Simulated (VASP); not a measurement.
Input of a VASP 6.6.1 run:

Contents of POSCAR:

```
FeS2
1.0
    4.4746816278      0.0000000000      0.0000000000
    0.0000000000      5.4540339868      0.0000000000
    0.0000000000      0.0000000000      3.4126968056
Fe S
2 4
Direct
    0.5000000000      0.5000000000      0.5000000000
    0.0000000000      0.0000000000      0.0000000000
    0.2990463072      0.8778422783      0.5000000000
    0.7009536928      0.1221577217      0.5000000000
    0.2009536928      0.3778422783      0.0000000000
    0.7990463072      0.6221577217      0.0000000000
```

Contents of INCAR.step1:

```
SYSTEM = FeS2
PREC = Accurate
ENCUT = 660
ISMEAR = 0
SIGMA = 0.01
LREAL = .FALSE.
LASPH = .TRUE.
NELM = 120
NBANDS = 29
GGA = PE
ALGO = Normal
EDIFF = 1E-5
LWAVE = .TRUE.
LCHARG = .FALSE.
GGA_COMPAT = .FALSE.
```

Contents of INCAR.step2:

```
SYSTEM = FeS2
PREC = Accurate
ENCUT = 660
EDIFF = 1E-6
ISMEAR = 0
SIGMA = 0.01
LREAL = .FALSE.
LASPH = .TRUE.
NELM = 120
ALGO = Normal
ISIF = 2
LWAVE = .FALSE.
LCHARG = .FALSE.
METAGGA = R2SCAN
LMIXTAU = .TRUE.
NBANDS = 29
ISTART = 1
GGA_COMPAT = .FALSE.
```

Contents of KPOINTS:

```
regular mesh
0
G
  6 4 6
  0 0 0
```

Potentials or basis: VASP PAW PBE potentials, release 64 (Fe, S).

Command:

```bash
$ cat potpaw_PBE.64/Fe/POTCAR potpaw_PBE.64/S/POTCAR > POTCAR
$ cp INCAR.step1 INCAR
$ mpirun -np 1 vasp_std > vasp.out
$ cp INCAR.step2 INCAR
$ mpirun -np 1 vasp_std > vasp.out
```

(1) What does it give for the pressure?

(2) What does it give for the largest force?

(3) Estimate the band gap on the k mesh.

Answers

(1) -4.4 GPa.

(2) 0.079 eV/Å.

(3) 1.35 eV (least direct gap 1.62 eV).

Caveat: the cell stands under tension; the PAW data sets were made with another functional, which shifts forces and pressure a little.

The r2SCAN single point behind this (6 atoms in its input) needed 14 min (wall time) on one MPI rank of virtual AMD Turin. The host was shared with other jobs, which can slow a run.
